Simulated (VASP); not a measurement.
# Ta (Pm-3m) in VASP: a series of runs

The runs below take Ta through relaxation of cell and atoms, single point, with PBEsol.

Program: VASP 6.6.1. These are calculated values, not measurements. Logs are shortened: lines on timing, memory, paths and dates and some standing lists are left out, and cuts for length are marked.

**1. The cell of the first run**

It takes space group Pm-3m (No. 221, cubic). Conventional cell: a = 2.710 Å, b = 2.710 Å, c = 2.710 Å, α = 90.00°, β = 90.00°, γ = 90.00°. Ta (site symmetry m-3m) has 6 Ta at 2.71 Å within 3.6 Å.

This isn't the form of Ta at room conditions, which is bcc.

**2. Relaxation of cell and atoms, PBEsol, target pressure 60 GPa, at which the enthalpy is minimised**

The input, INCAR:

```
PREC = Accurate
ENCUT = 500
EDIFF = 1E-7
ISMEAR = -1
SIGMA = 0.1
LREAL = False
LASPH = True
NELM = 120
ALGO = Normal
ISIF = 3
LWAVE = False
LCHARG = False
GGA = PS
IBRION = 2
NSW = 50
EDIFFG = -0.01
PSTRESS = 600.0
GGA_COMPAT = False
NELMIN = 4
```

The input, KPOINTS:

```
regular mesh
0
Gamma
  15 15 15
```

The input, POSCAR:

```
Ta
1.0
    2.7100000000      0.0000000000      0.0000000000
    0.0000000000      2.7100000000      0.0000000000
    0.0000000000      0.0000000000      2.7100000000
Ta
1
Direct
    0.0000000000      0.0000000000      0.0000000000
```

Potentials or basis: VASP PAW PBE potentials, release 64 (Ta_pv).

Launch:

```
cat potpaw_PBE.64/Ta_pv/POTCAR > POTCAR
mpirun -np 1 vasp_std > vasp.out
```

OUTCAR:

```text
PREC = Accurate
   ENCUT = 500
   EDIFF = 1E-7
   ISMEAR = -1
   LREAL = False
   LASPH = True
   NELM = 120
   ISIF = 3
   GGA = PS
   IBRION = 2
   NSW = 50
   EDIFFG = -0.01
   PSTRESS = 600.0
   NELMIN = 4

 ion  position               nearest neighbor table
   1  0.000  0.000  0.000-

  LATTYP: Found a simple cubic cell.
 ALAT       =     2.7100000000

  Lattice vectors:

 A1 = (   2.7100000000,   0.0000000000,   0.0000000000)
 A2 = (   0.0000000000,   2.7100000000,   0.0000000000)
 A3 = (   0.0000000000,   0.0000000000,   2.7100000000)

Analysis of symmetry for initial positions (statically):
=====================================================================
 Subroutine PRICEL returns:
 Original cell was already a primitive cell.

 Routine SETGRP: Setting up the symmetry group for a
 simple cubic supercell.

 Subroutine GETGRP returns: Found 48 space group operations
 (whereof 48 operations were pure point group operations)
 out of a pool of 48 trial point group operations.

The static configuration has the point symmetry O_h .

Analysis of symmetry for dynamics (positions and initial velocities):
=====================================================================
 Subroutine PRICEL returns:
 Original cell was already a primitive cell.

 Routine SETGRP: Setting up the symmetry group for a
 simple cubic supercell.

 Subroutine GETGRP returns: Found 48 space group operations
 (whereof 48 operations were pure point group operations)
 out of a pool of 48 trial point group operations.

The dynamic configuration has the point symmetry O_h .

 Subroutine INISYM returns: Found 48 space group operations
 (whereof 48 operations are pure point group operations),
 and found     1 'primitive' translations

----------------------------------------------------------------------------------------

                                     Primitive cell

  volume of cell :      19.9025

  direct lattice vectors                    reciprocal lattice vectors
     2.710000000  0.000000000  0.000000000     0.369003690  0.000000000  0.000000000
     0.000000000  2.710000000  0.000000000     0.000000000  0.369003690  0.000000000
     0.000000000  0.000000000  2.710000000     0.000000000  0.000000000  0.369003690

  length of vectors
     2.710000000  2.710000000  2.710000000     0.369003690  0.369003690  0.369003690

  position of ions in fractional coordinates (direct lattice)
     0.000000000  0.000000000  0.000000000

  ion indices of the primitive-cell ions
   primitive index   ion index
                 1           1

----------------------------------------------------------------------------------------

 KPOINTS: regular mesh

Automatic generation of k-mesh.
 Grid dimensions read from file:
 generate k-points for:   15   15   15

 Generating k-lattice:

  Cartesian coordinates                     Fractional coordinates (reciprocal lattice)
     0.024600246  0.000000000  0.000000000     0.066666667  0.000000000  0.000000000
     0.000000000  0.024600246  0.000000000     0.000000000  0.066666667  0.000000000
     0.000000000  0.000000000  0.024600246     0.000000000  0.000000000  0.066666667

  Length of vectors
     0.024600246  0.024600246  0.024600246

  Shift w.r.t. Gamma in fractional coordinates (k-lattice)
     0.000000000  0.000000000  0.000000000

 Subroutine IBZKPT returns following result:
 ===========================================

 Found    120 irreducible k-points:

 Following reciprocal coordinates:
            Coordinates               Weight
  0.000000  0.000000  0.000000      1.000000
  0.066667  0.000000  0.000000      6.000000
  0.133333  0.000000  0.000000      6.000000
  0.200000  0.000000  0.000000      6.000000
  0.266667  0.000000  0.000000      6.000000
  0.333333  0.000000  0.000000      6.000000
[... 16 lines left out ...]
  0.266667  0.200000  0.000000     24.000000
  0.333333  0.200000  0.000000     24.000000
 [... further k-points ...]
   k-points           NKPTS =    120   k-points in BZ     NKDIM =    120   number of bands    NBANDS=      9
   number of dos      NEDOS =    301   number of ions     NIONS =      1
   total plane-waves  NPLWV =   8000
   dimension x,y,z NGX =    20 NGY =   20 NGZ =   20
   dimension x,y,z NGXF=    40 NGYF=   40 NGZF=   40
   ions per type =               1
   NGX,Y,Z   is equivalent  to a cutoff of  12.27, 12.27, 12.27 a.u.
   NGXF,Y,Z  is equivalent  to a cutoff of  24.54, 24.54, 24.54 a.u.
 SYSTEM =  unknown system
   PREC   = accura    normal or accurate (medium, high low for compatibility)
   ISTART =      0    job   : 0-new  1-cont  2-samecut
   ICHARG =      2    charge: 1-file 2-atom 10-const
   ISPIN  =      1    spin polarized calculation?
   LNONCOLLINEAR =      F non collinear calculations
   LSORBIT =      F    spin-orbit coupling
   LASPH  =      T    aspherical Exc in radial PAW
   ENCUT  =  500.0 eV  36.75 Ry    6.06 a.u.   4.94  4.94  4.94*2*pi/ulx,y,z
   NELM   =    120;   NELMIN=  4; NELMDL= -5     # of ELM steps
   EDIFF  = 0.1E-06   stopping-criterion for ELM
   LREAL  =      F    real-space projection
   EDIFFG = -.1E-01   stopping-criterion for IOM
   NSW    =     50    number of steps for IOM
   IBRION =      2    ionic relax: 0-MD 1-quasi-New 2-CG
   NFREE  =      1    steps in history (QN), initial steepest desc. (CG)
   ISIF   =      3    stress and relaxation
   ISYM   =      2    0-nonsym 1-usesym 2-fastsym
   POTIM  = 0.5000    time-step for ionic-motion
   TEBEG  =    0.0;   TEEND  =   0.0 temperature during run
   PSTRESS=  600.0 pullay stress
   NELECT =      11.0000    total number of electrons
   NUPDOWN=      -1.0000    fix difference up-down
   EMIN   =  10.00;   EMAX   =-10.00  energy-range for DOS
   EFERMI =   0.00;   METHOD = LEGACY
   ISMEAR =    -1;   SIGMA  =   0.10  broadening in eV -4-tet -1-fermi 0-gaus
   EFERMI_NEDOS =   21; number of points for ismear=-14 and -15
   IALGO  =     38    algorithm
   IMIX   =      4    mixing-type and parameters
     AMIX     =   0.40;   BMIX     =  1.00
     AMIX_MAG =   1.60;   BMIX_MAG =  1.00
  volume/ion in A,a.u.               =      19.90       134.31
  Fermi-wavevector in a.u.,A,eV,Ry     =   1.343496  2.538840 24.558271  1.804982
  Thomas-Fermi vector in A             =   2.471565
   LORBIT       =      0    0 simple, 1 ext, 2 COOP (PROOUT), +10 PAW based schemes
   GGA     = PS    functional components
   LHFCALC =     F    Hartree Fock is set to
   AEXX    =    0.0000 exact exchange contribution
   IVDW    =     0    specifies the selected vdW correction
   LEPSILON=     F    determine dielectric tensor
   LRPA    =     F    only Hartree local field effects (RPA)
 conjugate gradient relaxation of ions
 non-spin polarized calculation
  energy-cutoff  :      500.00
  volume of cell :       19.90
 maximum number of plane-waves:       518
 NGX is ok and might be reduce to    20

--------------------------------------- Ionic step        1  -------------------------------------------

 number of electron      11.0000004 magnetization

 Free energy of the ion-electron system (eV)
  ---------------------------------------------------
  ext. energy  EPLUGINS =         0.00000000
  ---------------------------------------------------
  free energy    TOTEN  =       -11.40584522 eV

  energy without entropy =      -11.36269504  energy(sigma->0) =      -11.38427013

------------------------ aborting loop because EDIFF is reached ----------------------------------------

  FORCE on cell =-STRESS in cart. coord.  units (eV):
  Direction    XX          YY          ZZ          XY          YZ          ZX
  --------------------------------------------------------------------------------------
  -------------------------------------------------------------------------------------
  Total        0.0592135      0.0592135      0.0592135      0.0000000      0.0000000     -0.0000000
  in kB        4.7667646      4.7667646      4.7667646      0.0000000      0.0000000     -0.0000000
  external PRESSURE =    -595.2332354 kB  Pullay stress =     600.0000000 kB
[... 22 lines left out ...]
  enthalpy is  TOTEN    =        -3.9525462734 eV   P V=        7.4532989429

--------------------------------------- Ionic step        2  -------------------------------------------

 number of electron      11.0000000 magnetization

 E-fermi :  23.6185     XC(G=0): -20.1773

 val. band max:       23.6120665566   @ k =   0.2000   0.1333   0.0000
 cond. band min:      23.6947307771   @ k =   0.2667   0.1333   0.0667
 fundamental gap:      0.0826642205
 Fermi energy:        23.6185496850

 k-point     1 :       0.0000    0.0000    0.0000
  band No.  band energies     occupation
      1      -8.5427      2.00000
      2      -8.5427      2.00000
      3      -8.5427      2.00000
      4       7.2788      2.00000
      5       7.2788      2.00000
      6      17.1085      2.00000
      7      43.2191      0.00000
      8      46.3396      0.00000
      9      46.3396      0.00000
[... 532 lines left out ...]
  enthalpy is  TOTEN    =        -4.8805098455 eV   P V=        5.9307167853

--------------------------------------- Ionic step        9  -------------------------------------------

 number of electron      10.9999996 magnetization

 Free energy of the ion-electron system (eV)
  ---------------------------------------------------
  ext. energy  EPLUGINS =         0.00000000
  ---------------------------------------------------
  free energy    TOTEN  =       -10.74443312 eV

  energy without entropy =      -10.70533189  energy(sigma->0) =      -10.72488250

 E-fermi :   6.6066     XC(G=0): -13.3512

 val. band max:        6.5747939972   @ k =   0.4000   0.2000   0.0000
 cond. band min:       6.6111619065   @ k =   0.4000   0.2000   0.0667
 fundamental gap:      0.0363679093
 Fermi energy:         6.6066062603

 k-point     1 :       0.0000    0.0000    0.0000
  band No.  band energies     occupation
      1     -25.9150      2.00000
      2     -25.9150      2.00000
      3     -25.9150      2.00000
      4      -1.6666      2.00000
      5       2.7674      2.00000
      6       2.7674      2.00000
      7      14.9581      0.00000
      8      14.9581      0.00000
      9      14.9581      0.00000
[... 304 lines left out ...]
  FREE ENERGIE OF THE ION-ELECTRON SYSTEM (eV)
  ---------------------------------------------------
  free  energy   TOTEN  =       -10.7444331230 eV

  energy  without entropy=      -10.7053318864  energy(sigma->0) =      -10.72488250

  enthalpy is  TOTEN    =        -4.8829722383 eV   P V=        5.8614608848

 reached required accuracy - stopping structural energy minimisation
```

It took 80 s on 1 thread of Intel Xeon 8481C, shared host; peak memory 0.17 GiB.

What came out:

```
Free energy                                                : -10.7444 eV
Relaxed volume                                             : 15.65 Å³/atom
Relaxed cell                                               : a = 2.501 Å, b = 2.501 Å, c = 2.501 Å, α = 90.00°, β = 90.00°, γ = 90.00°
Space group after relaxing (to 0.1 Å)                      : Pm-3m (No. 221)
Energy change on relaxing (the run minimises the enthalpy) : +661.4 meV/atom
Ionic steps                                                : 9
Pressure after relaxing                                    : 60.0 GPa
Band gap on the k mesh                                     : zero (an odd number of electrons rules out a gap without spin polarisation)
```

The path:
```
step  energy change (eV)  largest force (eV/Å)  pressure (GPa)  volume (Å³)
   1              0.0000                0.0000            0.48        19.90
   2             46.9213                0.0000         3478.36         5.30
   3              0.0484                0.0000           12.26        18.62
   4              0.1437                0.0000           22.81        17.74
   5              0.7425                0.0000           65.00        15.44
   6              0.6528                0.0000           59.45        15.67
   7              0.6821                0.0000           61.29        15.60
   8              0.5946                0.0000           55.78        15.84
   9              0.6614                0.0000           60.00        15.65
```

Final structure:
```
Ta
1.0
     2.50143    0.00000    0.00000
     0.00000    2.50143    0.00000
     0.00000    0.00000    2.50143
Ta
1
Direct
  0.00000 0.00000 0.00000
```

Caveat: the cell is relaxed towards a set pressure, so the run minimises the enthalpy, not the energy; the volume moved by over 15 % at a fixed basis, so the end points are rough; the PAW data sets were made with another functional, which shifts forces and pressure a little; spin-orbit coupling is left out, which moves the levels of the heavy elements.

(Part 1 of 2 ends here.)

The gap in the log of VASP goes by the Fermi energy; the results here count the filled bands.